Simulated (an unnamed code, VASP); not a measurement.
# TaBr3F: VASP beside the unnamed code

```
CELL_PARAMETERS angstrom
5.26791 0.00000 0.00000
0.00000 5.26791 0.00000
0.00000 0.00000 5.26791
ATOMIC_POSITIONS crystal
Ta 0.00000 0.00000 0.00000
Br 0.50000 0.00000 0.50000
Br 0.00000 0.50000 0.50000
Br 0.50000 0.50000 0.00000
F 0.50000 0.50000 0.50000
```

Change from the starting cell: species swapped into the Ba3PbO type (Pm-3m, No. 221).

Alike in both runs: task relaxation of cell and atoms; functional PBE; k mesh 4 × 4 × 4; occupations gaussian, width 0.1 eV; no spin polarisation.

```csv
,VASP,unnamed code
version,VASP 6.6.1,unnamed code
potentials or method,"VASP PAW PBE potentials, release 64 (Ta_pv, Br, F), cutoff 600 eV","scalar-relativistic, plane waves, PAW"
valence electrons in the cell,39,41
```

```csv
,VASP,unnamed code,unnamed code less VASP
"gap on the k mesh at the Fermi level, each at its own relaxed structure (eV)",none,none,-
relaxed volume (Å³/atom),21.97,21.86,-0.108
relaxed cell length with the largest relative difference (Å),4.789,4.781,-0.0079
```

A gap of «none» marks a metal or a gap that the smearing closes. VASP's potentials hold 39 valence electrons a cell and the unnamed code's 41, so a difference there can come from the potentials and not from the codes.

Spin-orbit coupling is off throughout. Noted on VASP's run: the volume moved by over 15 %; too few bands were computed for a metal, which touches its energy and stress.

Run times:

- unnamed code: 16 s of wall time on 1 thread of an Intel Xeon Platinum 8375C (Ice Lake), started by `dft run input.yaml --threads 1 --pin off --max-ram 2048MiB --backend cpu --events-out ev --progress --plain --runs-dir out`.

Each run was timed once on a host shared with other jobs, which can slow it. The unnamed code's time covers its whole relaxation, of 7 steps. The unnamed code was a development build.
